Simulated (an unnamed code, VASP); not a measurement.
## CoO: VASP beside the unnamed code

INCAR

```
ALGO = Normal ; EDIFF = 1E-6
ENCUT = 700 ; GGA = PE
GGA_COMPAT = False ; ISIF = 2
ISMEAR = -1 ; ISPIN = 2
LASPH = True ; LCHARG = False
LMAXMIX = 4 ; LORBIT = 11
LREAL = False ; LWAVE = False
MAGMOM = 4 4 0 0 ; NBANDS = 35
NELM = 200 ; NUPDOWN = 8.0
PREC = Accurate ; SIGMA = 0.05
```

File KPOINTS:

```
k-points
0
Gamma
  8 8 5
```

The input POSCAR:

```
CoO
1.0
    3.1976457435      0.0000000000      0.0000000000
   -1.5988228718      2.7692424462      0.0000000000
    0.0000000000      0.0000000000      5.2287097100
Co O
2 2
Direct
    0.3333333333      0.6666666667      0.5033624100
    0.0000000000      0.0000000000      0.0034741400
    0.3333333333      0.6666666667      0.8715556000
    0.0000000000      0.0000000000      0.3716088500
```

File input.yaml:

```yaml
crystal:
  lattice:
    - [3.1976457435, 0.0, 0.0]
    - [-1.5988228718, 2.7692424462, 0.0]
    - [0.0, 0.0, 5.22870971]
  atoms:
    - { symbol: Co, position: [0.3333333333, 0.6666666667, 0.50336241], spin: 4.0 }
    - { symbol: Co, position: [0.0, 0.0, 0.00347414], spin: 4.0 }
    - { symbol: O, position: [0.3333333333, 0.6666666667, 0.8715556] }
    - { symbol: O, position: [0.0, 0.0, 0.37160885] }
hamiltonian:
  xc: pbe
  pseudopotentials: { kind: paw }
magnetization:
  spin_polarized: true
  initial_magnetization: 8.0
  spin_locking: { lock_magnetization: hard }
kpoints:
  mp_grid: { grid: [8, 8, 5] }
scf:
  occupations: { method: fermi_dirac, width: 0.05 }
  lower_state_search: "off"
output:
  forces: true
  stress: true
  eigenvalues: true
```

Alike in both runs: task single point; functional PBE; k mesh 8 × 8 × 5; occupations fermi-dirac, width 0.05 eV; collinear spin; fixed moment 8 μB.

|  | VASP | unnamed code |
| --- | --- | --- |
| version | VASP 6.6.1 | unnamed code |
| potentials or method | VASP PAW PBE potentials, release 64 (Co_sv, O) | unnamed-code PAW |
| plane-wave cutoff (eV) | 700 | 420 |
| valence electrons in the cell | 46 | 46 |

The unnamed code gave:

```
pressure (GPa)                                                : 13.8
traceless stress, the component that is largest in VASP (GPa) : 2.91
rms of the force components (eV/Å)                            : 0.103
net moment per atom (μB)                                      : 2.00
size of the moment on the site where the two differ most (μB) : 2.71
```

Problem. What did VASP give for the same quantities?

Solution. Pressure (GPa): 13.3; traceless stress, the component that is largest in VASP (GPa): 2.94; rms of the force components (eV/Å): 0.104; net moment per atom (μB): 2.00; size of the moment on the site where the two differ most (μB): 2.86.

Site moments also hang on the region over which each program counts them. Atom by atom the forces differ by 0.001 eV/Å (rms over components).

Cost of the runs:

|  | VASP | unnamed code |
| --- | --- | --- |
| wall time | not given | 14 s |
| run on | 1 core | 2 threads |
| processor | AMD EPYC 7R43 (Zen 3) | Arm Neoverse N1 |
| launch command | `mpirun -np 1 vasp_std > vasp.out` | `dft run input.yaml --threads 2 --pin off --max-ram 5632MiB --backend cpu --events-out ev --progress --plain --runs-dir out` |

Each run was timed once on a shared host, so it is rough. A time includes anything else that the run computed. The unnamed code was a development build.
